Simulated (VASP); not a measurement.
# Rb3H (P-3m1) in VASP: notebook

The runs below take Rb3H through single point, relaxation of cell and atoms, with PBE.

Program: VASP 6.6.1. These are calculated values, not measurements. Logs are shortened: lines on timing, memory, paths and dates and some standing lists are left out, and cuts for length are marked.

### 1 The cell of the first run

It takes space group P-3m1 (No. 164, trigonal). The conventional cell has a = 4.615 Å, b = 4.615 Å, c = 12.140 Å, α = 90.00°, β = 90.00°, γ = 120.00°. Within 4.4 Å of Rb (site symmetry 3m) lie 3 H at 3.17 Å and 3 Rb at 4.33 Å. H (site symmetry -3m) has 6 Rb at 3.17 Å within 4.2 Å.

### 2 Single point, PBE

The input, INCAR:

```
  ALGO = Normal
  EDIFF = 1E-6
  ENCUT = 500
  GGA = PE
  GGA_COMPAT = F
  ISIF = 2
  ISMEAR = -1
  LASPH = T
  LCHARG = F
  LREAL = F
  LWAVE = F
  NBANDS = 22
  NELM = 120
  PREC = Accurate
  SIGMA = 0.15
```

The input, KPOINTS:

```
k-points
0
Gamma
  12 12 4
```

The input, POSCAR:

```
Rb3H
1.0
    4.6145889790      0.0000000000      0.0000000000
   -2.3072944895      3.9963512839      0.0000000000
    0.0000000000      0.0000000000     12.1395514877
Rb H
3 1
Direct
    0.0000000000      0.0000000000      0.0000000000
    0.3333333333      0.6666666667      0.3591777596
    0.6666666667      0.3333333333      0.6408222404
    0.0000000000      0.0000000000      0.5000000000
```

Potentials or basis: VASP PAW PBE potentials, release 64 (Rb_sv, H).

Started as:

```bash
$ cat potpaw_PBE.64/Rb_sv/POTCAR potpaw_PBE.64/H/POTCAR > POTCAR
$ mpirun -np 1 vasp_std > vasp.out
```

OUTCAR:

```text
EDIFF = 1E-6
   ENCUT = 500
   GGA = PE
   ISIF = 2
   ISMEAR = -1
   LASPH = T
   LREAL = F
   NELM = 120
   PREC = Accurate

 ion  position               nearest neighbor table
   1  0.000  0.000  0.000-   2 5.11   3 5.11   3 5.11   2 5.11   3 5.11   2 5.11
   2  0.333  0.667  0.359-   4 3.17   4 3.17   4 3.17   3 4.33   3 4.33   3 4.33   1 5.11   1 5.11
                             1 5.11
   3  0.667  0.333  0.641-   4 3.17   4 3.17   4 3.17   2 4.33   2 4.33   2 4.33   1 5.11   1 5.11
                             1 5.11
   4  0.000  0.000  0.500-   2 3.17   3 3.17   3 3.17   2 3.17   3 3.17   2 3.17

  LATTYP: Found a hexagonal cell.
 ALAT       =     4.6145889790
 C/A-ratio  =     2.6306896547

  Lattice vectors:

 A1 = (   4.6145889790,   0.0000000000,   0.0000000000)
 A2 = (  -2.3072944895,   3.9963512839,   0.0000000000)
 A3 = (   0.0000000000,   0.0000000000,  12.1395514877)

Analysis of symmetry for initial positions (statically):
=====================================================================
 Subroutine PRICEL returns:
 Original cell was already a primitive cell.

 Routine SETGRP: Setting up the symmetry group for a
 hexagonal supercell.

 Subroutine GETGRP returns: Found 12 space group operations
 (whereof 12 operations were pure point group operations)
 out of a pool of 24 trial point group operations.

The static configuration has the point symmetry D_3d.

Analysis of symmetry for dynamics (positions and initial velocities):
=====================================================================
 Subroutine PRICEL returns:
 Original cell was already a primitive cell.

 Routine SETGRP: Setting up the symmetry group for a
 hexagonal supercell.

 Subroutine GETGRP returns: Found 12 space group operations
 (whereof 12 operations were pure point group operations)
 out of a pool of 24 trial point group operations.

The dynamic configuration has the point symmetry D_3d.

 Subroutine INISYM returns: Found 12 space group operations
 (whereof 12 operations are pure point group operations),
 and found     1 'primitive' translations

----------------------------------------------------------------------------------------

[... 86 lines left out ...]
 SYSTEM =  unknown system
   PREC   = accura    normal or accurate (medium, high low for compatibility)
   ISTART =      0    job   : 0-new  1-cont  2-samecut
   ICHARG =      2    charge: 1-file 2-atom 10-const
   ISPIN  =      1    spin polarized calculation?
   LNONCOLLINEAR =      F non collinear calculations
   LSORBIT =      F    spin-orbit coupling
   LASPH  =      T    aspherical Exc in radial PAW
   ENCUT  =  500.0 eV  36.75 Ry    6.06 a.u.   8.41  8.41 22.13*2*pi/ulx,y,z
   NELM   =    120;   NELMIN=  2; NELMDL= -5     # of ELM steps
   EDIFF  = 0.1E-05   stopping-criterion for ELM
   LREAL  =      F    real-space projection
   EDIFFG = 0.1E-04   stopping-criterion for IOM
   NSW    =      0    number of steps for IOM
   IBRION =     -1    ionic relax: 0-MD 1-quasi-New 2-CG
   NFREE  =      0    steps in history (QN), initial steepest desc. (CG)
   ISIF   =      2    stress and relaxation
   ISYM   =      2    0-nonsym 1-usesym 2-fastsym
   POTIM  = 0.5000    time-step for ionic-motion
   TEBEG  =    0.0;   TEEND  =   0.0 temperature during run
   PSTRESS=    0.0 pullay stress
   NELECT =      28.0000    total number of electrons
   NUPDOWN=      -1.0000    fix difference up-down
   EMIN   =  10.00;   EMAX   =-10.00  energy-range for DOS
   EFERMI =   0.00;   METHOD = LEGACY
   ISMEAR =    -1;   SIGMA  =   0.15  broadening in eV -4-tet -1-fermi 0-gaus
   EFERMI_NEDOS =   21; number of points for ismear=-14 and -15
   IALGO  =     38    algorithm
   IMIX   =      4    mixing-type and parameters
     AMIX     =   0.40;   BMIX     =  1.00
     AMIX_MAG =   1.60;   BMIX_MAG =  1.00
  volume/ion in A,a.u.               =      55.97       377.69
  Fermi-wavevector in a.u.,A,eV,Ry     =   0.818706  1.547129  9.119696  0.670279
  Thomas-Fermi vector in A             =   1.929380
   LORBIT       =      0    0 simple, 1 ext, 2 COOP (PROOUT), +10 PAW based schemes
   GGA     = PE    functional components
   LHFCALC =     F    Hartree Fock is set to
   AEXX    =    0.0000 exact exchange contribution
   IVDW    =     0    specifies the selected vdW correction
   LEPSILON=     F    determine dielectric tensor
   LRPA    =     F    only Hartree local field effects (RPA)
 non-spin polarized calculation
  energy-cutoff  :      500.00
  volume of cell :      223.87
 maximum number of plane-waves:      5775
 NGX is ok and might be reduce to    36

 number of electron      28.0000000 magnetization

 Free energy of the ion-electron system (eV)
  ---------------------------------------------------
  ext. energy  EPLUGINS =         0.00000000
  ---------------------------------------------------
  free energy    TOTEN  =        -6.29830967 eV

  energy without entropy =       -6.13089661  energy(sigma->0) =       -6.21460314

 E-fermi :   0.5063     XC(G=0):  -6.0008

 val. band max:        0.5039519204   @ k =   0.4167  -0.0000   0.2500
 cond. band min:       0.5155148829   @ k =   0.3333  -0.0000   0.2500
 fundamental gap:      0.0115629626
 Fermi energy:         0.5062837593

 k-point     1 :       0.0000    0.0000    0.0000
  band No.  band energies     occupation
      1     -28.3539      2.00000
      2     -28.3387      2.00000
      3     -28.3200      2.00000
      4     -12.5516      2.00000
      5     -12.4211      2.00000
      6     -12.3779      2.00000
[... 589 lines left out ...]
     21       4.1559      0.00000
     22       4.3230      0.00000

 [... further k-points ...]
[... 5 lines left out ...]
  --------------------------------------------------------------------------------------
  -------------------------------------------------------------------------------------
  Total       -0.0087327     -0.0087327     -0.0182236      0.0000000      0.0000000      0.0000000
  in kB       -0.0624971     -0.0624971     -0.1304207      0.0000000      0.0000000      0.0000000
  external PRESSURE =      -0.0851383 kB  Pullay stress =       0.0000000 kB

 VOLUME and BASIS-vectors are now :
 -----------------------------------------------------------------------------
  energy-cutoff  :      500.00
  volume of cell :      223.87
      direct lattice vectors                 reciprocal lattice vectors
     4.614588979  0.000000000  0.000000000     0.216704024  0.125114126  0.000000000
    -2.307294489  3.996351284  0.000000000     0.000000000  0.250228253  0.000000000
     0.000000000  0.000000000 12.139551488     0.000000000  0.000000000  0.082375366

 POSITION                                       TOTAL-FORCE (eV/Angst)
 -----------------------------------------------------------------------------------
      0.00000      0.00000      0.00000         0.000000      0.000000      0.000000
     -0.00000      2.66423      4.36026        -0.000000      0.000000     -0.002458
      2.30729      1.33212      7.77929         0.000000      0.000000      0.002458
      0.00000      0.00000      6.06978         0.000000      0.000000      0.000000
 -----------------------------------------------------------------------------------
    total drift:                                0.000000      0.000000     -0.000000

  FREE ENERGIE OF THE ION-ELECTRON SYSTEM (eV)
  ---------------------------------------------------
  free  energy   TOTEN  =        -6.2983096694 eV

  energy  without entropy=       -6.1308966078  energy(sigma->0) =       -6.21460314
```

It took 7.2 min on 1 thread of Oxide Virtual Turin-like, shared host; peak memory 0.46 GiB.

Results:

- Free energy: -6.2983 eV
- Pressure: 0.0 GPa
- Band gap on the k mesh: zero (bands 14 and 15 overlap by 2.02 eV)

Forces on the atoms (eV/Å):
```
Rb   0.000  0.000  0.000
Rb   0.000  0.000 -0.002
Rb   0.000  0.000  0.002
H    0.000  0.000  0.000
```

Levels at points of the mesh, in eV from the Fermi level:
| k point | band 10 | band 11 | band 12 | band 13 | band 14 | band 15 | band 16 | band 17 | band 18 | band 19 |
| --- | --- | --- | --- | --- | --- | --- | --- | --- | --- | --- |
| (0.00, 0.00, 0.00) | -12.85 | -12.85 | -12.85 | -3.53 | -1.59 | -0.86 | 0.91 | 1.42 | 3.32 | 3.62 |
| (0.50, 0.00, 0.00) | -12.89 | -12.88 | -12.88 | -2.78 | 0.35 | 0.45 | 0.96 | 1.16 | 1.82 | 1.90 |
| (0.00, 0.00, 0.50) | -12.85 | -12.85 | -12.85 | -3.51 | -1.78 | -0.25 | 0.03 | 2.43 | 2.65 | 3.58 |
| (0.50, 0.00, 0.50) | -12.89 | -12.88 | -12.87 | -2.78 | 0.26 | 0.52 | 0.83 | 1.56 | 1.62 | 1.98 |

### 3 Relaxation of cell and atoms, PBE

This run uses another cell than the first one, of 55.83 Å³/atom.

The input, INCAR:

```
SYSTEM = Rb3H
PREC     = Accurate       ! precision mode
ENCUT    = 500            ! plane-wave cutoff, eV
EDIFF    = 1E-7           ! SCF threshold, eV
ISMEAR   = -1             ! smearing method
SIGMA    = 0.15           ! smearing width, eV
LREAL    = .False.        ! projectors in reciprocal space
LASPH    = .True.         ! aspherical terms in the spheres
NELM     = 120            ! most SCF steps
ALGO     = Normal         ! electronic algorithm
ISIF     = 3              ! what is computed and relaxed
LWAVE    = .False.        ! write WAVECAR
LCHARG   = .False.        ! write CHGCAR
GGA      = PE             ! functional
IBRION   = 2              ! ionic algorithm
NSW      = 80             ! ionic steps
EDIFFG   = -0.001         ! ionic threshold
GGA_COMPAT= .False.      
NELMIN   = 4
```

The input, KPOINTS:

```
Automatic mesh
0
Gamma
  12 12 4
  0 0 0
```

The input, POSCAR:

```
Rb3H
1.0
    4.5883569864      0.0000000000      0.0000000000
   -2.2941784932      3.9736337118      0.0000000000
    0.0000000000      0.0000000000     12.2487910000
Rb H
3 1
Direct
    0.0000000000      0.0000000000      0.0000000000
    0.3333333333      0.6666666667      0.3589330000
    0.6666666667      0.3333333333      0.6410670000
    0.0000000000      0.0000000000      0.5000000000
```

Potentials or basis: VASP PAW PBE potentials, release 64 (Rb_sv, H).

Started as:

```bash
$ cat potpaw_PBE.64/Rb_sv/POTCAR potpaw_PBE.64/H/POTCAR > POTCAR
$ mpirun -np 1 vasp_std > vasp.out
```

OUTCAR:

```text
SYSTEM = Rb3H
   PREC = Accurate
   ENCUT = 500
   EDIFF = 1E-7
   ISMEAR = -1
   LREAL = .False.
   LASPH = .True.
   NELM = 120
   ISIF = 3
   GGA = PE
   IBRION = 2
   NSW = 80
   EDIFFG = -0.001
   NELMIN = 4

 ion  position               nearest neighbor table
   1  0.000  0.000  0.000-   2 5.13   3 5.13   2 5.13   3 5.13   3 5.13   2 5.13
   2  0.333  0.667  0.359-   4 3.16   4 3.16   4 3.16   3 4.35   3 4.35   3 4.35   1 5.13   1 5.13
                             1 5.13
   3  0.667  0.333  0.641-   4 3.16   4 3.16   4 3.16   2 4.35   2 4.35   2 4.35   1 5.13   1 5.13
                             1 5.13
   4  0.000  0.000  0.500-   2 3.16   3 3.16   2 3.16   3 3.16   3 3.16   2 3.16

  LATTYP: Found a hexagonal cell.
 ALAT       =     4.5883569864
 C/A-ratio  =     2.6695374916

  Lattice vectors:

 A1 = (   4.5883569864,   0.0000000000,   0.0000000000)
 A2 = (  -2.2941784932,   3.9736337118,   0.0000000000)
 A3 = (   0.0000000000,   0.0000000000,  12.2487910000)

Analysis of symmetry for initial positions (statically):
=====================================================================
 Subroutine PRICEL returns:
 Original cell was already a primitive cell.

 Routine SETGRP: Setting up the symmetry group for a
 hexagonal supercell.

 Subroutine GETGRP returns: Found 12 space group operations
 (whereof 12 operations were pure point group operations)
 out of a pool of 24 trial point group operations.

The static configuration has the point symmetry D_3d.

Analysis of symmetry for dynamics (positions and initial velocities):
=====================================================================
 Subroutine PRICEL returns:
 Original cell was already a primitive cell.

 Routine SETGRP: Setting up the symmetry group for a
 hexagonal supercell.

 Subroutine GETGRP returns: Found 12 space group operations
[... 129 lines left out ...]
  Fermi-wavevector in a.u.,A,eV,Ry     =   0.819373  1.548390  9.134563  0.671371
  Thomas-Fermi vector in A             =   1.930166
   LORBIT       =      0    0 simple, 1 ext, 2 COOP (PROOUT), +10 PAW based schemes
   GGA     = PE    functional components
   LHFCALC =     F    Hartree Fock is set to
   AEXX    =    0.0000 exact exchange contribution
   IVDW    =     0    specifies the selected vdW correction
   LEPSILON=     F    determine dielectric tensor
   LRPA    =     F    only Hartree local field effects (RPA)
 conjugate gradient relaxation of ions
 non-spin polarized calculation
  energy-cutoff  :      500.00
  volume of cell :      223.33
 maximum number of plane-waves:      5733
 NGX is ok and might be reduce to    36

--------------------------------------- Ionic step        1  -------------------------------------------

 number of electron      28.0000000 magnetization

 Free energy of the ion-electron system (eV)
  ---------------------------------------------------
  ext. energy  EPLUGINS =         0.00000000
  ---------------------------------------------------
  free energy    TOTEN  =        -6.29724223 eV

  energy without entropy =       -6.13167202  energy(sigma->0) =       -6.21445713

------------------------ aborting loop because EDIFF is reached ----------------------------------------

  FORCE on cell =-STRESS in cart. coord.  units (eV):
  Direction    XX          YY          ZZ          XY          YZ          ZX
  --------------------------------------------------------------------------------------
  -------------------------------------------------------------------------------------
  Total        0.0755967      0.0755967     -0.1254864      0.0000000      0.0000000      0.0000000
  in kB        0.5423443      0.5423443     -0.9002622      0.0000000      0.0000000      0.0000000
  external PRESSURE =       0.0614754 kB  Pullay stress =       0.0000000 kB
[... 253 lines left out ...]
--------------------------------------- Ionic step        8  -------------------------------------------

 number of electron      28.0000000 magnetization

 Free energy of the ion-electron system (eV)
  ---------------------------------------------------
  ext. energy  EPLUGINS =         0.00000000
  ---------------------------------------------------
  free energy    TOTEN  =        -6.29826460 eV

  energy without entropy =       -6.13095862  energy(sigma->0) =       -6.21461161

 E-fermi :   0.5112     XC(G=0):  -6.0060

 val. band max:        0.5083272260   @ k =   0.4167   0.0000   0.2500
 cond. band min:       0.5204165314   @ k =   0.3333   0.0000   0.2500
 fundamental gap:      0.0120893054
 Fermi energy:         0.5111771711

 k-point     1 :       0.0000    0.0000    0.0000
  band No.  band energies     occupation
      1     -28.3477      2.00000
      2     -28.3325      2.00000
      3     -28.3145      2.00000
      4     -12.5457      2.00000
      5     -12.4158      2.00000
      6     -12.3714      2.00000
[... 481 lines left out ...]
      5     -12.4305      2.00000
      6     -12.4000      2.00000
[... 10 lines left out ...]
     17       2.4356      0.00001
     18       3.0865      0.00000

 [... further k-points ...]
[... 5 lines left out ...]
  --------------------------------------------------------------------------------------
  -------------------------------------------------------------------------------------
  Total        0.0018796      0.0018796     -0.0007665      0.0000000      0.0000000      0.0000000
  in kB        0.0134773      0.0134773     -0.0054959      0.0000000      0.0000000      0.0000000
  external PRESSURE =       0.0071529 kB  Pullay stress =       0.0000000 kB
[... 19 lines left out ...]
  FREE ENERGIE OF THE ION-ELECTRON SYSTEM (eV)
  ---------------------------------------------------
  free  energy   TOTEN  =        -6.2982646049 eV

  energy  without entropy=       -6.1309586228  energy(sigma->0) =       -6.21461161

 reached required accuracy - stopping structural energy minimisation
```

OSZICAR:

```text
N       E                     dE             d eps       ncg     rms          rms(c)
DAV:   1     0.193926418053E+03    0.19393E+03   -0.11129E+04  2484   0.121E+03
DAV:   2     0.118683933281E+02   -0.18206E+03   -0.17940E+03  3206   0.234E+02
[... 66 lines left out ...]
DAV:   1    -0.629836511848E+01   -0.10178E-03   -0.24780E-03  2484   0.307E-01    0.467E-02
DAV:   2    -0.629828905073E+01    0.76068E-04   -0.18916E-04  3172   0.916E-02    0.237E-02
DAV:   3    -0.629825954305E+01    0.29508E-04   -0.98764E-05  2616   0.554E-02    0.420E-03
DAV:   4    -0.629826211499E+01   -0.25719E-05   -0.10745E-05  3758   0.141E-02    0.284E-03
DAV:   5    -0.629826368034E+01   -0.15653E-05   -0.43177E-07  3366   0.515E-03    0.175E-03
DAV:   6    -0.629826467918E+01   -0.99884E-06   -0.17511E-07  2212   0.358E-03    0.104E-03
DAV:   7    -0.629826460493E+01    0.74253E-07   -0.57269E-08  1318   0.131E-03
   8 F= -.62982646E+01 E0= -.62146116E+01  d E =-.397510E-05
```

Wall time 19 min (1 thread of Oxide Virtual Turin-like, shared host); peak memory 0.46 GiB.

What came out:

* Free energy: -6.2983 eV
* Relaxed volume: 55.86 Å³/atom
* Relaxed cell: a = 4.612 Å, b = 4.612 Å, c = 12.129 Å, α = 90.00°, β = 90.00°, γ = 120.00°
* Space group after relaxing (to 0.1 Å): P-3m1 (No. 164)
* Energy gained by relaxing: 0.3 meV/atom
* Ionic steps: 8
* Pressure after relaxing: 0.0 GPa
* Band gap on the k mesh: zero (bands 14 and 15 overlap by 2.02 eV)

Step by step:
```
step  energy change (eV)  largest force (eV/Å)  pressure (GPa)  volume (Å³)
   1              0.0000                0.0050            0.01       223.33
   2             -0.0003                0.0040            0.01       223.39
   3             -0.0008                0.0017            0.00       223.55
   4             -0.0009                0.0023           -0.01       223.86
   5             -0.0010                0.0007           -0.01       223.74
   6             -0.0010                0.0006            0.00       223.73
   7             -0.0010                0.0007            0.00       223.63
   8             -0.0010                0.0009            0.00       223.45
```

Final structure:
```
Rb H
1.0
     4.61221    0.00000    0.00000
    -2.30610    3.99429    0.00000
     0.00000    0.00000   12.12902
Rb H
3 1
Cartesian
  0.0000 0.0000 0.0000
  0.0000 2.6629 4.3548
  2.3061 1.3314 7.7742
  0.0000 0.0000 6.0645
```

Levels at points of the mesh, in eV from the Fermi level:
| k point | band 11 | band 12 | band 13 | band 14 | band 15 | band 16 | band 17 | band 18 |
| --- | --- | --- | --- | --- | --- | --- | --- | --- |
| (0.00, 0.00, 0.00) | -12.85 | -12.85 | -3.53 | -1.59 | -0.86 | 0.92 | 1.42 | 3.32 |
| (0.50, 0.00, 0.00) | -12.88 | -12.88 | -2.78 | 0.35 | 0.45 | 0.96 | 1.16 | 1.83 |
| (0.00, 0.00, 0.50) | -12.85 | -12.85 | -3.51 | -1.78 | -0.25 | 0.03 | 2.44 | 2.65 |
| (0.50, 0.00, 0.50) | -12.88 | -12.87 | -2.78 | 0.26 | 0.52 | 0.83 | 1.56 | 1.62 |
